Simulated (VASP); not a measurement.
A run of VASP 6.6.1 is set up as follows.

Contents of INCAR:

```
SYSTEM = AlCo
PREC = Accurate
ENCUT = 520
EDIFF = 1E-6
ISMEAR = 1
SIGMA = 0.1
LREAL = .False.
LASPH = .True.
NELM = 120
ALGO = Normal
ISIF = 2
LWAVE = .False.
LCHARG = .True.
LDIPOL = .True.
IDIPOL = 3
DIPOL = 0.5 0.5 0.500
GGA = PE
LELF = .True.
LVHAR = .True.
LVACPOTAV = .True.
NBANDS = 69
GGA_COMPAT = .False.
NELMDL = -8
```

KPOINTS

```
regular mesh
0
Gamma
  9 7 1
  0 0 0
```

The input POSCAR:

```
AlCo
1.0
    2.8517131177      0.0000000000      0.0000000000
    0.0000000000      4.0329313207      0.0000000000
    0.0000000000      0.0000000000     30.1316961588
Co Al
9 9
Direct
    0.0000000000      0.0000000000      0.2354000152
    0.0000000000      0.5000000000      0.2998992581
    0.0000000000      0.0000000000      0.3665964843
    0.0000000000      0.5000000000      0.4332796234
    0.0000000000      0.0000000000      0.5000002538
    0.0000000000      0.5000000000      0.5667208492
    0.0000000000      0.0000000000      0.6334038451
    0.0000000000      0.5000000000      0.7001010704
    0.0000000000      0.0000000000      0.7646002823
    0.5000000000      0.5000000000      0.2288718353
    0.5000000000      0.0000000000      0.2991892838
    0.5000000000      0.5000000000      0.3658492114
    0.5000000000      0.0000000000      0.4329996650
    0.5000000000      0.5000000000      0.5000002431
    0.5000000000      0.0000000000      0.5670007729
    0.5000000000      0.5000000000      0.6341511842
    0.5000000000      0.0000000000      0.7008110071
    0.5000000000      0.5000000000      0.7711284715
```

Potentials or basis: VASP PAW PBE potentials, release 64 (Co, Al).

The run is started by

```sh
$ cat potpaw_PBE.64/Co/POTCAR potpaw_PBE.64/Al/POTCAR > POTCAR
$ mpirun -np 1 vasp_std > vasp.out
```

(1) What does it give for the band gap on the k mesh?

(2) Estimate the largest force.

Results:

(1) zero (bands 54 and 55 overlap by 1.17 eV).

(2) 0.023 eV/Å.

Caveat: the run has no spin polarisation.

Run time: the PBE single point behind this (18 atoms in its input) took 26 min of wall time on one MPI rank of virtual AMD Turin. The host was shared with other jobs, which can slow a run.
